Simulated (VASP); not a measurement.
# SnI4O12 (P-1) in VASP: electric field gradients with PBE

Aim: the electric field gradients of SnI4O12 with PBE.

All numbers are computed with VASP 6.6.1; they aren't measurements. Logs are shortened: lines on timing, memory, paths and dates and some standing lists are left out, and cuts for length are marked.

## (1) The cell of the first run

The typed cell holds 17 atoms: a = 5.058 Å, b = 6.281 Å, c = 8.386 Å, α = 87.68°, β = 88.65°, γ = 89.03°.

## (2) Electric field gradients, PBE

File INCAR:

```
SYSTEM = SnI4O12
  PREC = Accurate
  ENCUT = 520
  EDIFF = 1E-8
  ISMEAR = -1
  SIGMA = 0.02
  LREAL = Auto
  LASPH = .TRUE.
  NELM = 100
  ALGO = Normal
  ISIF = 2
  LWAVE = .FALSE.
  LCHARG = .FALSE.
  GGA = PE
  LEFG = .TRUE.
  NBANDS = 71
```

File KPOINTS:

```
regular mesh
0
G
  5 4 3
  0 0 0
```

File POSCAR:

```
SnI4O12
1.0
    5.0576000000      0.0000000000      0.0000000000
    0.1062173362      6.2799017920      0.0000000000
    0.1980229617      0.3361895656      8.3774187989
Sn I O
1 4 12
Direct
    0.0000000000      0.0000000000      0.5000000000
    0.5055000000      0.7720000000      0.2463000000
    0.4945000000      0.2280000000      0.7537000000
    0.9787000000      0.7048000000      0.8461000000
    0.0213000000      0.2952000000      0.1539000000
    0.7720000000      0.9500000000      0.3070000000
    0.2280000000      0.0500000000      0.6930000000
    0.2930000000      0.7940000000      0.4240000000
    0.7070000000      0.2060000000      0.5760000000
    0.8520000000      0.7580000000      0.6430000000
    0.1480000000      0.2420000000      0.3570000000
    0.8290000000      0.4480000000      0.8720000000
    0.1710000000      0.5520000000      0.1280000000
    0.6620000000      0.5250000000      0.2980000000
    0.3380000000      0.4750000000      0.7020000000
    0.7370000000      0.8650000000      0.9480000000
    0.2630000000      0.1350000000      0.0520000000
```

Potentials or basis: VASP PAW PBE potentials, release 64 (Sn_d, I, O).

Launch:

```
cat potpaw_PBE.64/Sn_d/POTCAR potpaw_PBE.64/I/POTCAR potpaw_PBE.64/O/POTCAR > POTCAR
mpirun -np 1 vasp_std > vasp.out
```

OUTCAR:

```text
SYSTEM = SnI4O12
   PREC = Accurate
   ENCUT = 520
   EDIFF = 1E-8
   ISMEAR = -1
   LREAL = Auto
   LASPH = .TRUE.
   NELM = 100
   ISIF = 2
   GGA = PE

 ion  position               nearest neighbor table
   1  0.000  0.000  0.500-  10 2.04  11 2.04   6 2.05   7 2.05   8 2.06   9 2.06   4 3.38   5 3.38
                             2 3.60   3 3.60
   2  0.505  0.772  0.246-  14 1.77   8 1.83   6 1.86  13 2.45   1 3.60
   3  0.495  0.228  0.754-  15 1.77   9 1.83   7 1.86  12 2.45   1 3.60
   4  0.979  0.705  0.846-  16 1.79  12 1.80  10 1.85  15 2.61  13 2.71   1 3.38
   5  0.021  0.295  0.154-  17 1.79  13 1.80  11 1.85  14 2.61  12 2.71   1 3.38
   6  0.772  0.950  0.307-   2 1.86   1 2.05
   7  0.228  0.050  0.693-   3 1.86   1 2.05
   8  0.293  0.794  0.424-   2 1.83   1 2.06
   9  0.707  0.206  0.576-   3 1.83   1 2.06
  10  0.852  0.758  0.643-   4 1.85   1 2.04
  11  0.148  0.242  0.357-   5 1.85   1 2.04
  12  0.829  0.448  0.872-   4 1.80   3 2.45   5 2.71
  13  0.171  0.552  0.128-   5 1.80   2 2.45   4 2.71
  14  0.662  0.525  0.298-   2 1.77   5 2.61
  15  0.338  0.475  0.702-   3 1.77   4 2.61
  16  0.737  0.865  0.948-   4 1.79
  17  0.263  0.135  0.052-   5 1.79

  LATTYP: Found a triclinic cell.
 ALAT       =     7.9970842687
 B/A-ratio  =     0.6324304997
 C/A-ratio  =     1.2844882622
 COS(alpha) =     0.0089373236
 COS(beta)  =     0.4599113693
 COS(gamma) =     0.6191484918

  Lattice vectors:

 A1 = (   4.9513826638,  -6.2799017920,   0.0000000000)
 A2 = (   5.0576000000,   0.0000000000,   0.0000000000)
 A3 = (   0.0918056255,  -5.9437122264,   8.3774187989)

Analysis of symmetry for initial positions (statically):
=====================================================================
 Subroutine PRICEL returns:
 Original cell was already a primitive cell.

 Routine SETGRP: Setting up the symmetry group for a
 triclinic supercell.

 Subroutine GETGRP returns: Found  2 space group operations
 (whereof  2 operations were pure point group operations)
 out of a pool of  2 trial point group operations.

The static configuration has the point symmetry S_2 .

Analysis of symmetry for dynamics (positions and initial velocities):
=====================================================================
[... 1928 lines left out ...]

  FORCE on cell =-STRESS in cart. coord.  units (eV):
  Direction    XX          YY          ZZ          XY          YZ          ZX
  --------------------------------------------------------------------------------------
  -------------------------------------------------------------------------------------
  Total       11.5838145     12.9401706     11.5997776      1.2881159     -0.0981951     -0.8182863
  in kB       69.7516717     77.9189383     69.8477930      7.7563604     -0.5912796     -4.9272921
  external PRESSURE =      72.5061343 kB  Pullay stress =       0.0000000 kB

 VOLUME and BASIS-vectors are now :
 -----------------------------------------------------------------------------
  energy-cutoff  :      520.00
  volume of cell :      266.08
      direct lattice vectors                 reciprocal lattice vectors
     5.057600000  0.000000000  0.000000000     0.197722240 -0.003344245 -0.004539494
     0.106217336  6.279901792  0.000000000     0.000000000  0.159238159 -0.006390299
     0.198022962  0.336189566  8.377418799     0.000000000  0.000000000  0.119368510

 POSITION                                       TOTAL-FORCE (eV/Angst)
 -----------------------------------------------------------------------------------
      0.09901      0.16809      4.18871        -0.000000      0.000000      0.000000
      2.68739      4.93089      2.06336        -0.366630     -0.201400     -1.171946
      2.67445      1.68520      6.31406         0.366630      0.201400      1.171946
      5.19228      4.71052      7.08813         1.505024      0.566672     -0.067125
      0.16956      1.90557      1.28928        -1.505024     -0.566672      0.067125
      4.06617      6.06912      2.57187         0.355934      0.450717     -0.161178
[... 9 lines left out ...]
      4.00705      5.75082      7.94179        -0.614672      0.487596      0.492836
      1.35479      0.86527      0.43563         0.614672     -0.487596     -0.492836
 -----------------------------------------------------------------------------------
    total drift:                                0.000000      0.000000      0.000000

  FREE ENERGIE OF THE ION-ELECTRON SYSTEM (eV)
  ---------------------------------------------------
  free  energy   TOTEN  =       -77.6318584329 eV

  energy  without entropy=      -77.6318584329  energy(sigma->0) =      -77.63185843

 Electric field gradients (V/A^2)
---------------------------------------------------------------------
 ion       V_xx      V_yy      V_zz      V_xy      V_xz      V_yz
---------------------------------------------------------------------
   1      23.888    16.033   -39.921     2.794    12.298    40.227
   2     190.293   116.316  -306.609   248.418  -245.216   222.631
   3     190.293   116.316  -306.609   248.418  -245.216   222.631
   4    -513.994   213.467   300.526   -74.449   -53.943   -48.531
   5    -513.994   213.467   300.526   -74.449   -53.943   -48.531
   6      32.214   -21.566   -10.648    88.410    64.868    22.717
[... 9 lines left out ...]
  16      10.566     2.500   -13.067   -79.971   -66.265    35.312
  17      10.566     2.500   -13.067   -79.971   -66.265    35.312
---------------------------------------------------------------------

 Electric field gradients after diagonalization (V/A^2)
 (convention: |V_zz| > |V_xx| > |V_yy|)
----------------------------------------------------------------------
 ion       V_xx      V_yy      V_zz     asymmetry (V_yy - V_xx)/ V_zz
----------------------------------------------------------------------
   1      41.140    20.885   -62.025       0.327
   2     407.714   140.538  -548.253       0.487
   3     407.714   140.538  -548.253       0.487
   4     322.651   203.047  -525.697       0.228
   5     322.651   203.047  -525.697       0.228
   6     -93.913   -35.103   129.016       0.456
[... 9 lines left out ...]
  16     -83.651   -41.418   125.069       0.338
  17     -83.651   -41.418   125.069       0.338
----------------------------------------------------------------------

           NMR quadrupolar parameters

 Cq : quadrupolar parameter    Cq=e*Q*V_zz/h
 eta: asymmetry parameters     (V_yy - V_xx)/ V_zz
 Q  : nuclear electric quadrupole moment in mb (millibarn)
----------------------------------------------------------------------
 ion       Cq(MHz)       eta       Q (mb)
----------------------------------------------------------------------
   1      -0.150       0.327       1.000
   2      -1.326       0.487       1.000
   3      -1.326       0.487       1.000
   4      -1.271       0.228       1.000
   5      -1.271       0.228       1.000
   6       0.312       0.456       1.000
[... 9 lines left out ...]
  16       0.302       0.338       1.000
  17       0.302       0.338       1.000
----------------------------------------------------------------------
```

It took 31 min on 1 thread of Intel Xeon 8481C, shared host; peak memory 0.57 GiB.

Results:

```yaml
Free_energy: -77.6319 eV
Pressure: 7.3 GPa
Largest_force: 1.610 eV/Å
Band_gap_on_the_k_mesh: 3.04 eV (least direct gap 3.16 eV)
Largest_electric_field_gradient_by_atom: Sn -62.0; I -548.3, -525.7 (each value once); O +129.0, +141.3, +135.0, +140.5, +150.4, +125.1 (each value once) V/Å²
```

Forces in eV/Å, atoms in the order of the input:
```
Sn   0.000  0.000  0.000
I   -0.367 -0.201 -1.172
I    0.367  0.201  1.172
I    1.505  0.567 -0.067
I   -1.505 -0.567  0.067
O    0.356  0.451 -0.161
O   -0.356 -0.451  0.161
O   -0.146 -0.207  0.582
O    0.146  0.207 -0.582
O   -0.440 -0.156 -0.548
O    0.440  0.156  0.548
O   -0.489 -1.283  0.590
O    0.489  1.283 -0.590
O    0.260 -0.452  0.150
O   -0.260  0.452 -0.150
O   -0.615  0.488  0.493
O    0.615 -0.488 -0.493
```

Electric field gradients, principal values (V/Å²):
| atom | least | middle | greatest (by size) |
| --- | --- | --- | --- |
| 1 Sn | 20.885 | 41.140 | -62.025 |
| 2 I | 140.538 | 407.714 | -548.253 |
| 3 I | 140.538 | 407.714 | -548.253 |
| 4 I | 203.047 | 322.651 | -525.697 |
| 5 I | 203.047 | 322.651 | -525.697 |
| 6 O | -35.103 | -93.913 | 129.016 |
| 7 O | -35.103 | -93.913 | 129.016 |
| 8 O | -48.277 | -92.989 | 141.267 |
| 9 O | -48.277 | -92.989 | 141.267 |
| 10 O | -29.492 | -105.467 | 134.959 |
| 11 O | -29.492 | -105.467 | 134.959 |
| 12 O | -45.265 | -95.252 | 140.517 |
| 13 O | -45.265 | -95.252 | 140.517 |
| 14 O | -56.449 | -93.923 | 150.372 |
| 15 O | -56.449 | -93.923 | 150.372 |
| 16 O | -41.418 | -83.651 | 125.069 |
| 17 O | -41.418 | -83.651 | 125.069 |

Caveat: the cell stands under pressure; without QUAD_EFG the Cq values of the log hold for a quadrupole moment of 1 mb, not for the nuclei; spin-orbit coupling is left out, which moves the levels of the heavy elements; forces of over 1 eV/Å act on the atoms, so gaps and moduli don't describe the material at rest.
